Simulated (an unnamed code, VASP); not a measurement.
**Two plane-wave programs on Ba16O**

```
Ba O
1.0
    10.04000    0.00000    0.00000
     0.00000   10.04000    0.00000
     0.00000    0.00000   10.04000
Ba O
16 1
Direct
  0.99984 0.99342 0.99305
  0.49981 0.98967 0.01438
  0.99984 0.50738 0.99283
  0.99976 0.00446 0.50242
  0.23929 0.25043 0.23575
  0.49980 0.51102 0.01417
  0.49986 0.03047 0.50457
  0.76040 0.25042 0.23566
  0.99976 0.49627 0.50260
  0.24295 0.75035 0.25730
  0.27963 0.25031 0.74566
  0.49986 0.47056 0.50466
  0.75669 0.75035 0.25721
  0.71991 0.25030 0.74570
  0.25387 0.75055 0.74753
  0.74580 0.75054 0.74760
  0.49975 0.25053 0.62529
```

Alike in both runs: functional PBE; k mesh 2 × 2 × 2; occupations gaussian, width 0.1 eV; no spin polarisation.

The unnamed code relaxed the structure, and its values are those at the end. VASP's run is a single point on that final structure, the one shown.

|  | VASP | unnamed code |
| --- | --- | --- |
| version | VASP 6.6.1 | unnamed code |
| potentials or method | VASP PAW PBE potentials, release 64 (Ba_sv, O) | scalar-relativistic, plane waves, PAW |
| plane-wave cutoff (eV) | 520 | 420 |
| valence electrons in the cell | 166 | 166 |

```csv
,VASP,unnamed code,unnamed code less VASP
rms of the force components (eV/Å),0.061,0.006,-0.0550
```

Spin-orbit coupling is off throughout.

Cost of the runs:

|  | unnamed code | VASP |
| --- | --- | --- |
| wall time | 89 s | not given |
| run on | 4 threads | 1 core |
| processor | Arm Neoverse V1 | virtual AMD Turin |
| launch command | `dft run input.yaml --threads 4 --pin off --max-ram 10240MiB --backend cpu --events-out ev --progress --plain --runs-dir out` | `mpirun -np 1 vasp_std > vasp.out` |

Each run was timed once on a shared host, so it is rough. The unnamed code's time covers its whole relaxation, of 5 steps. The unnamed code was a development build.
